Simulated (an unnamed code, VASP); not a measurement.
**GaN in VASP and in the unnamed code**

Contents of POSCAR:

```
GaN
1.0
    3.1799996605      0.0000000000      0.0000000000
   -1.5899998303      2.7539604900      0.0000000000
    0.0000000000      0.0000000000      5.1660000000
Ga N
2 2
Direct
    0.3191190651      0.6666666667      0.0000000000
    0.6524523984      0.3333333333      0.5000000000
    0.4040880579      0.6666666667      0.3750000000
    0.7374213912      0.3333333333      0.8750000000
```

INCAR.step1

```
SYSTEM = GaN
PREC     = Accurate       ! precision mode
ENCUT    = 520            ! plane-wave cutoff, eV
ISMEAR   = 0              ! smearing method
SIGMA    = 0.05           ! smearing width, eV
LREAL    = .False.        ! projectors in reciprocal space
LASPH    = .True.         ! aspherical terms in the spheres
NELM     = 100            ! most SCF steps
NBANDS   = 26             ! bands
GGA      = PE             ! functional
ALGO     = Normal         ! electronic algorithm
EDIFF    = 1E-4           ! SCF threshold, eV
LWAVE    = .True.         ! write WAVECAR
LCHARG   = .False.        ! write CHGCAR
```

Contents of INCAR.step2:

```
SYSTEM = GaN
PREC     = Accurate       ! precision mode
ENCUT    = 520            ! plane-wave cutoff, eV
EDIFF    = 1E-7           ! SCF threshold, eV
ISMEAR   = 0              ! smearing method
SIGMA    = 0.05           ! smearing width, eV
LREAL    = .False.        ! projectors in reciprocal space
LASPH    = .True.         ! aspherical terms in the spheres
NELM     = 100            ! most SCF steps
ALGO     = Normal         ! electronic algorithm
ISIF     = 2              ! what is computed and relaxed
LWAVE    = .False.        ! write WAVECAR
LCHARG   = .False.        ! write CHGCAR
METAGGA  = R2SCAN         ! meta-GGA
LMIXTAU  = .True.       
NBANDS   = 26             ! bands
ISTART   = 1
```

Contents of KPOINTS:

```
regular mesh
0
Gamma
  12 12 6
  0 0 0
```

Input for the unnamed code:

```yaml
crystal:
  lattice:
    - [3.1799996605, 0.0, 0.0]
    - [-1.5899998303, 2.75396049, 0.0]
    - [0.0, 0.0, 5.166]
  atoms:
    - { symbol: Ga, position: [0.3191190651, 0.6666666667, 0.0] }
    - { symbol: Ga, position: [0.6524523984, 0.3333333333, 0.5] }
    - { symbol: "N", position: [0.4040880579, 0.6666666667, 0.375] }
    - { symbol: "N", position: [0.7374213912, 0.3333333333, 0.875] }
basis:
  ecutwfc: 500
kpoints:
  mp_grid: { grid: [12, 12, 6] }
hamiltonian:
  xc: r2scan
scf:
  occupations: { method: gaussian, width: 0.05 }
output:
  forces: true
  stress: true
  eigenvalues: true
```

Change from the starting cell: mode 7 (550.3 1/cm) frozen in, largest displacement +0.225 Å.

Alike in both runs: task single point; functional r2SCAN; k mesh 12 × 12 × 6; occupations gaussian, width 0.05 eV; no spin polarisation.

```csv
,VASP,unnamed code
version,VASP 6.6.1,unnamed code
potentials or method,"VASP PAW PBE potentials, release 64 (Ga_d, N), cutoff 520 eV","scalar-relativistic, plane waves, PAW"
valence electrons in the cell,36,36
```

The unnamed code gave:

| Property | Result |
| --- | --- |
| gap on the k mesh at the Fermi level (eV) | 2.12 |
| least direct gap on the mesh (eV) | 2.12 |
| pressure (GPa) | 9.2 |
| traceless stress, the component that is largest in VASP (GPa) | 12.47 |
| rms of the force components (eV/Å) | 2.557 |

Which values does VASP return?

gap on the k mesh at the Fermi level (eV): 2.12; least direct gap on the mesh (eV): 2.12; pressure (GPa): 10.2; traceless stress, the component that is largest in VASP (GPa): 12.85; rms of the force components (eV/Å): 2.587.

VASP's potentials were made for PBE, not for r2SCAN. Atom by atom the forces differ by 0.031 eV/Å (rms over components).

Time and hardware:

|  | VASP | unnamed code |
| --- | --- | --- |
| wall time | not given | 7.1 s |
| run on | 1 core | 2 threads |
| processor | AMD EPYC 7R43 (Zen 3) | AMD EPYC 9R45 (Zen 5) |
| launch command | `mpirun -np 1 vasp_std > vasp.out` | `dft run input.yaml --threads 2 --pin off --max-ram 5120MiB --backend cpu --events-out ev --progress --plain --runs-dir out` |

Each run was timed once on a host shared with other jobs, which can slow it. A time includes anything else that the run computed. The unnamed code was a development build.
